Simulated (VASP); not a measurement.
# CmCuSi (P-6m2) in VASP: further runs

CmCuSi is run at these levels: PBEsol; tasks: relaxation of shape and atoms at fixed volume.

Program: VASP 6.6.1. These are calculated values, not measurements. Logs are shortened: lines on timing, memory, paths and dates and some standing lists are left out, and cuts for length are marked.

### Step 1. The cell of the first run

The structure is hexagonal, space group P-6m2 (No. 187). The conventional cell has a = 4.028 Å, b = 4.028 Å, c = 3.975 Å, α = 90.00°, β = 90.00°, γ = 120.00°. Within 4.1 Å of Cm (site symmetry -6m2) lie 6 Cu at 3.06 Å and 6 Si at 3.06 Å and 8 Cm at 3.97 to 4.03 Å. Cu (site symmetry -6m2) has 3 Si at 2.33 Å and 6 Cm at 3.06 Å within 3.1 Å. Si (site symmetry -6m2) has 3 Cu at 2.33 Å and 6 Cm at 3.06 Å within 3.1 Å.

### Step 2. Relaxation of shape and atoms at fixed volume, PBEsol, collinear spin

Input file INCAR:

```
SYSTEM = CmCuSi
PREC = Accurate
ENCUT = 600
EDIFF = 1E-7
ISMEAR = 0
SIGMA = 0.05
LREAL = .FALSE.
LASPH = .TRUE.
NELM = 150
ALGO = Normal
ISIF = 4
LWAVE = .FALSE.
LCHARG = .FALSE.
ISPIN = 2
MAGMOM = 7.41 0 0
LORBIT = 11
LMAXMIX = 6
GGA = PS
IBRION = 2
NSW = 60
EDIFFG = -0.01
```

Input file KPOINTS:

```
regular mesh
0
G
  10 10 8
  0 0 0
```

Input file POSCAR:

```
CmCuSi
1.0
    4.0283342456      0.0000000000      0.0000000000
   -2.0141671228      3.4886397916      0.0000000000
    0.0000000000      0.0000000000      3.9746056802
Cm Cu Si
1 1 1
Direct
    0.0000000000      0.0000000000      0.0000000000
    0.6666666667      0.3333333333      0.5000000000
    0.3333333333      0.6666666667      0.5000000000
```

Potentials or basis: VASP PAW PBE potentials, release 64 (Cm, Cu, Si).

The run is started by

```console
$ cat potpaw_PBE.64/Cm/POTCAR potpaw_PBE.64/Cu/POTCAR potpaw_PBE.64/Si/POTCAR > POTCAR
$ mpirun -np 1 vasp_std > vasp.out
```

OUTCAR:

```text
SYSTEM = CmCuSi
   PREC = Accurate
   ENCUT = 600
   EDIFF = 1E-7
   ISMEAR = 0
   LREAL = .FALSE.
   LASPH = .TRUE.
   NELM = 150
   ISIF = 4
   ISPIN = 2
   LORBIT = 11
   GGA = PS
   IBRION = 2
   NSW = 60
   EDIFFG = -0.01

 ion  position               nearest neighbor table
   1  0.000  0.000  0.000-   2 3.06   3 3.06   2 3.06   3 3.06   3 3.06   3 3.06   2 3.06   2 3.06
                             2 3.06   2 3.06   3 3.06   3 3.06
   2  0.667  0.333  0.500-   3 2.33   3 2.33   3 2.33   1 3.06   1 3.06   1 3.06   1 3.06   1 3.06
                             1 3.06
   3  0.333  0.667  0.500-   2 2.33   2 2.33   2 2.33   1 3.06   1 3.06   1 3.06   1 3.06   1 3.06
                             1 3.06

  LATTYP: Found a hexagonal cell.
 ALAT       =     4.0283342456
 C/A-ratio  =     0.9866623368

  Lattice vectors:

 A1 = (   4.0283342456,   0.0000000000,   0.0000000000)
 A2 = (  -2.0141671228,   3.4886397916,   0.0000000000)
 A3 = (   0.0000000000,   0.0000000000,   3.9746056802)

Analysis of symmetry for initial positions (statically):
=====================================================================
 Subroutine PRICEL returns:
 Original cell was already a primitive cell.

 Routine SETGRP: Setting up the symmetry group for a
 hexagonal supercell.

 Subroutine GETGRP returns: Found 12 space group operations
 (whereof 12 operations were pure point group operations)
 out of a pool of 24 trial point group operations.

The static configuration has the point symmetry D_3h.

Analysis of symmetry for dynamics (positions and initial velocities):
=====================================================================
 Subroutine PRICEL returns:
 Original cell was already a primitive cell.

 Routine SETGRP: Setting up the symmetry group for a
 hexagonal supercell.

 Subroutine GETGRP returns: Found 12 space group operations
 (whereof 12 operations were pure point group operations)
 out of a pool of 24 trial point group operations.

The dynamic configuration has the point symmetry D_3h.

Analysis of structural, dynamic, and magnetic symmetry:
=====================================================================
 Subroutine PRICEL returns:
 Original cell was already a primitive cell.

 Routine SETGRP: Setting up the symmetry group for a
 hexagonal supercell.

 Subroutine GETGRP returns: Found 12 space group operations
 (whereof 12 operations were pure point group operations)
 out of a pool of 24 trial point group operations.

The overall configuration has the point symmetry D_3h.

[... 131 lines left out ...]
 conjugate gradient relaxation of ions
 spin polarized calculation
 Gauss-broadening in eV      SIGMA  =   0.05
  energy-cutoff  :      600.00
  volume of cell :       55.86
 maximum number of plane-waves:      1884
   NGX = 17   NGY = 17   NGZ = 15

--------------------------------------- Ionic step        1  -------------------------------------------

 number of electron      33.0000002 magnetization       7.2082767

 Free energy of the ion-electron system (eV)
  ---------------------------------------------------
  ext. energy  EPLUGINS =         0.00000000
  ---------------------------------------------------
  free energy    TOTEN  =       -29.74475839 eV

  energy without entropy =      -29.74226541  energy(sigma->0) =      -29.74351190

------------------------ aborting loop because EDIFF is reached ----------------------------------------

  FORCE on cell =-STRESS in cart. coord.  units (eV):
  Direction    XX          YY          ZZ          XY          YZ          ZX
  --------------------------------------------------------------------------------------
  -------------------------------------------------------------------------------------
  Total        0.1400329      0.1400329     -0.1295603      0.0000000     -0.0000000      0.0000000
  in kB        4.0166596      4.0166596     -3.7162677      0.0000000     -0.0000000      0.0000000
  external PRESSURE =       1.4390172 kB  Pullay stress =       0.0000000 kB
[... 92 lines left out ...]
  FREE ENERGIE OF THE ION-ELECTRON SYSTEM (eV)
  ---------------------------------------------------
  free  energy   TOTEN  =       -29.7467761383 eV

  energy  without entropy=      -29.7446003069  energy(sigma->0) =      -29.74568822

[... ionic steps 4 to 7 ...]

--------------------------------------- Ionic step        8  -------------------------------------------

 number of electron      32.9999996 magnetization       7.2702469

------------------------ aborting loop because EDIFF is reached ----------------------------------------
[... 69 lines left out ...]
--------------------------------------- Ionic step       10  -------------------------------------------

 number of electron      32.9999997 magnetization       7.2687813

 Free energy of the ion-electron system (eV)
  ---------------------------------------------------
  ext. energy  EPLUGINS =         0.00000000
  ---------------------------------------------------
  free energy    TOTEN  =       -29.74906962 eV

  energy without entropy =      -29.74791056  energy(sigma->0) =      -29.74849009

 E-fermi :   8.9389     XC(G=0): -11.5803

 val. band max:        8.9200679133   @ k =   0.1000   0.1000   0.0000
 cond. band min:       8.9561957662   @ k =   0.3000   0.1000   0.0000
 fundamental gap:      0.0361278529
 Fermi energy:         8.9389006018

 spin component 1

 k-point     1 :       0.0000    0.0000    0.0000
  band No.  band energies     occupation
      1     -42.6687      1.00000
      2     -12.4180      1.00000
      3     -12.4180      1.00000
      4     -12.3854      1.00000
      5      -0.9314      1.00000
      6       4.7637      1.00000
[... 637 lines left out ...]
     23      12.7180      0.00000
     24      13.2486      0.00000

 [... further k-points ...]

 spin component 2

 k-point     1 :       0.0000    0.0000    0.0000
  band No.  band energies     occupation
      1     -39.0286      1.00000
      2      -9.7349      1.00000
      3      -9.7349      1.00000
      4      -9.7138      1.00000
      5      -0.7118      1.00000
      6       4.8854      1.00000
[... 669 lines left out ...]
  FREE ENERGIE OF THE ION-ELECTRON SYSTEM (eV)
  ---------------------------------------------------
  free  energy   TOTEN  =       -29.7490696197 eV

  energy  without entropy=      -29.7479105648  energy(sigma->0) =      -29.74849009

 reached required accuracy - stopping structural energy minimisation

 total charge

# of ion       s       p       d       f       tot
--------------------------------------------------
    1        2.169   6.236   0.806   6.963  16.176
    2        0.520   0.467   9.113   0.000  10.100
    3        0.760   0.913   0.000   0.000   1.672
--------------------------------------------------
tot          3.449   7.617   9.919   6.963  27.948

 magnetization (x)

# of ion       s       p       d       f       tot
--------------------------------------------------
    1        0.025  -0.070   0.221   6.611   6.786
    2       -0.011   0.035   0.021   0.000   0.045
    3       -0.014  -0.031   0.000   0.000  -0.045
--------------------------------------------------
tot         -0.000  -0.066   0.242   6.611   6.786
```

OSZICAR:

```text
N       E                     dE             d eps       ncg     rms          rms(c)
DAV:   1     0.229711985599E+03    0.22971E+03   -0.16093E+04  6784   0.210E+03
[... 153 lines left out ...]
DAV:   3    -0.297494107675E+02    0.44632E-03   -0.87720E-04 10968   0.660E-01    0.141E-01
DAV:   4    -0.297490882868E+02    0.32248E-03   -0.62761E-04 10960   0.592E-01    0.770E-02
DAV:   5    -0.297490788857E+02    0.94011E-05   -0.33817E-04  9288   0.437E-01    0.401E-02
DAV:   6    -0.297490698621E+02    0.90237E-05   -0.54269E-05  9632   0.196E-01    0.260E-02
DAV:   7    -0.297490696853E+02    0.17681E-06   -0.60348E-06  9608   0.254E-02    0.177E-02
DAV:   8    -0.297490696109E+02    0.74379E-07   -0.12678E-06 11976   0.151E-02    0.456E-03
DAV:   9    -0.297490696197E+02   -0.87748E-08   -0.16397E-07  6392   0.547E-03
  10 F= -.29749070E+02 E0= -.29748490E+02  d E =-.431123E-02  mag=     7.2688
```

CONTCAR:

```text
CmCuSi
   1.00000000000000
     4.1124246040238788    0.0000000000000000    0.0000000000000000
    -2.0562123020119394    3.5614641782063514   -0.0000000000000001
     0.0000000000000000   -0.0000000000000000    3.8137230177251218
  Cm              Cu              Si
     1     1     1
Direct
     0.0000000000000000    0.0000000000000000    0.0000000000000000
     0.6666666667000030    0.3333333332999970    0.5000000000000000
     0.3333333332999970    0.6666666667000030    0.5000000000000000

  0.00000000E+00  0.00000000E+00  0.00000000E+00
  0.00000000E+00  0.00000000E+00  0.00000000E+00
  0.00000000E+00  0.00000000E+00  0.00000000E+00
```

Wall time 29 min (1 thread of Intel Xeon Platinum 8259CL at 2.50GHz (Skylake/Cascade Lake), shared host); peak memory 0.39 GiB.

What came out:

| Property | Result |
| --- | --- |
| Free energy | -29.7491 eV |
| Energy gained by relaxing | 1.4 meV/atom |
| Ionic steps | 10 |
| Pressure after relaxing | -1.2 GPa |
| Net moment | 7.27 μB per cell |
| Site moments | Cm +6.79; Cu +0.04; Si -0.04 μB |
| Valence electrons inside the program's atomic spheres | Cm 16.18; Cu 10.10; Si 1.67 |

Step by step:
| step | energy change (eV) | largest force (eV/Å) | pressure (GPa) | volume (Å³) |
| --- | --- | --- | --- | --- |
| 1 | 0.0000 | 0.0000 | 0.14 | 55.86 |
| 2 | -0.0008 | 0.0000 | 0.03 | 55.86 |
| 3 | -0.0020 | 0.0000 | -0.23 | 55.86 |
| 4 | -0.0035 | 0.0000 | -0.78 | 55.86 |
| 5 | 0.0014 | 0.0000 | -1.95 | 55.86 |
| 6 | -0.0039 | 0.0000 | -0.91 | 55.86 |
| 7 | -0.0035 | 0.0000 | -1.42 | 55.86 |
| 8 | -0.0042 | 0.0000 | -1.06 | 55.86 |
| 9 | -0.0043 | 0.0000 | -1.27 | 55.86 |
| 10 | -0.0043 | 0.0000 | -1.15 | 55.86 |

Final structure:
```
Cm Cu Si
1.0
     4.11242    0.00000    0.00000
    -2.05621    3.56146    0.00000
     0.00000    0.00000    3.81372
Cm Cu Si
1 1 1
Direct
  0.00000 0.00000 0.00000
  0.66667 0.33333 0.50000
  0.33333 0.66667 0.50000
```

Levels at points of the mesh, in eV from the Fermi level:
Spin up:
```
           k point  band 18  band 19  band 20  band 21  band 22  band 23
(0.00, 0.00, 0.00)    -0.76    -0.76    -0.19     1.32     2.72     3.85
(0.50, 0.00, 0.00)    -2.16    -0.53    -0.22     0.03     3.49     4.01
(0.00, 0.00, 0.50)    -2.19     0.99     0.99     1.78     1.78     2.21
(0.50, 0.00, 0.50)    -2.17    -1.89    -1.70    -0.40     4.08     4.49
```
Spin down:
| k point | band 11 | band 12 | band 13 | band 14 | band 15 | band 16 |
| --- | --- | --- | --- | --- | --- | --- |
| (0.00, 0.00, 0.00) | -0.30 | -0.30 | 0.13 | 0.19 | 1.12 | 1.19 |
| (0.50, 0.00, 0.00) | -3.38 | -0.78 | 0.09 | 0.11 | 1.19 | 1.21 |
| (0.00, 0.00, 0.50) | -2.92 | 0.22 | 0.22 | 0.88 | 1.25 | 1.61 |
| (0.50, 0.00, 0.50) | -2.73 | -1.94 | -1.42 | 0.19 | 1.23 | 1.33 |

Caveat: the magnetic or orbital state may not be the lowest; the PAW data sets were made with another functional, which shifts forces and pressure a little; spin-orbit coupling is left out, which moves the levels of the heavy elements.

### Step 3. Relaxation of shape and atoms at fixed volume, PBEsol, collinear spin

Input file INCAR:

```
ALGO = Normal
EDIFF = 1E-7
EDIFFG = -0.01
ENCUT = 700
GGA = PS
GGA_COMPAT = F
IBRION = 2
ISIF = 4
ISMEAR = 0
ISPIN = 2
LASPH = T
LCHARG = F
LMAXMIX = 6
LORBIT = 11
LREAL = F
LWAVE = F
MAGMOM = 7.41 0 0
NELM = 200
NELMIN = 4
NSW = 60
PREC = Accurate
SIGMA = 0.05
```

Input file KPOINTS:

```
k-points
0
Gamma
  10 10 8
```

POSCAR is that of step 2.

Potentials or basis: VASP PAW PBE potentials, release 64 (Cm, Cu_sv_GW, Si).

The run is started by

```console
$ cat potpaw_PBE.64/Cm/POTCAR potpaw_PBE.64/Cu_sv_GW/POTCAR potpaw_PBE.64/Si/POTCAR > POTCAR
$ mpirun -np 1 vasp_std > vasp.out
```

Run time: 32 min. Hardware: 1 thread of AMD EPYC 7R13 (Zen 3), shared host; peak memory 0.49 GiB.

Results (log left out):

```
Free energy                                           : -29.8397 eV
Energy gained by relaxing                             : 0.3 meV/atom
Ionic steps                                           : 3
Pressure after relaxing                               : -1.3 GPa
Net moment                                            : 7.21 μB per cell
Site moments                                          : Cm +6.77; Cu +0.04; Si -0.06 μB
Valence electrons inside the program's atomic spheres : Cm 16.16; Cu 17.69; Si 1.69
```

Step by step:
```tsv
step	energy change (eV)	largest force (eV/Å)	pressure (GPa)	volume (Å³)
1	0.0000	0.0000	-0.76	55.86
2	-0.0004	0.0000	-1.10	55.86
3	-0.0010	0.0000	-1.32	55.86
```

Final structure:
```
Cm Cu Si
1.0
     4.04572    0.00000    0.00000
    -2.02286    3.50370    0.00000
     0.00000    0.00000    3.94051
Cm Cu Si
1 1 1
Direct
  0.00000 0.00000 0.00000
  0.66667 0.33333 0.50000
  0.33333 0.66667 0.50000
```

Levels at points of the mesh, in eV from the Fermi level:
Spin up:
```csv
k point,band 22,band 23,band 24,band 25,band 26,band 27
"(0.00, 0.00, 0.00)",-0.43,-0.43,-0.09,1.04,3.12,3.86
"(0.50, 0.00, 0.00)",-2.09,-0.43,-0.34,0.21,3.46,4.46
"(0.00, 0.00, 0.50)",-2.11,1.34,1.34,1.89,1.89,2.40
"(0.50, 0.00, 0.50)",-2.02,-1.85,-1.60,-0.27,4.25,4.65
```
Spin down:
```tsv
k point	band 13	band 14	band 15	band 16	band 17	band 18	band 19	band 20	band 21	band 22
(0.00, 0.00, 0.00)	-3.28	-3.28	0.03	0.05	0.05	0.28	1.17	1.31	1.31	1.47
(0.50, 0.00, 0.00)	-3.36	-3.35	-3.29	-0.65	-0.10	0.27	1.17	1.33	1.37	1.58
(0.00, 0.00, 0.50)	-3.37	-3.37	-2.90	0.42	0.42	0.96	1.31	1.67	1.67	1.74
(0.50, 0.00, 0.50)	-3.24	-3.11	-2.77	-1.73	-1.25	0.32	1.28	1.40	1.51	1.56
```

Caveat: the magnetic or orbital state may not be the lowest; the PAW data sets were made with another functional, which shifts forces and pressure a little; spin-orbit coupling is left out, which moves the levels of the heavy elements.
